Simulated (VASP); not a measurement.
Bi: single point with LDA

Crystal: Bi.

```xyz
4
Lattice="-4.4792 4.4792 2.0793 4.4792 -4.4792 2.0793 4.4792 4.4792 -2.0793" Properties=species:S:1:pos:R:3 pbc="T T T"
Bi    3.1744    1.3048    0.0000
Bi    1.3048    3.1744    2.0793
Bi    1.3048    5.7841    0.0000
Bi    3.1744   -1.3048    2.0793
```

```
Program                : VASP 6.6.1
Task                   : single point
Functional             : LDA
Potentials or basis    : VASP PAW LDA potentials, release 64 (Bi_d)
Cutoff                 : 520 eV
k mesh                 : 7 × 7 × 7
Occupations            : fermi-dirac, width 0.05 eV
Spin                   : no spin polarisation
Dipole correction      : no
Further INCAR settings : ALGO = Fast; EDIFF = 1e-06; NBANDS = 38
```

The pressure is -3.4 GPa and the largest force is 0.204 eV/Å. The band gap on the k mesh is zero (bands 30 and 31 overlap by 1.40 eV).

Forces on the atoms (eV/Å):
```
Bi   0.145 -0.145  0.000
Bi  -0.145  0.145  0.000
Bi  -0.145 -0.145  0.000
Bi   0.145  0.145  0.000
```

Stress tensor (GPa, compression positive):
```
-3.10  0.00  0.00
 0.00 -3.10  0.00
 0.00  0.00 -3.88
```

Levels at points of the mesh, in eV from the Fermi level:
```
           k point  band 28  band 29  band 30  band 31  band 32  band 33
(0.00, 0.00, 0.00)    -1.23    -0.56    -0.42    -0.04    -0.04     2.95
```

It took 6.1 min on 1 thread of AMD EPYC 9R14 (Zen 4) (shared host), peak memory 0.33 GiB.

Caveat: the cell stands under tension; spin-orbit coupling is left out, which moves the levels of the heavy elements.
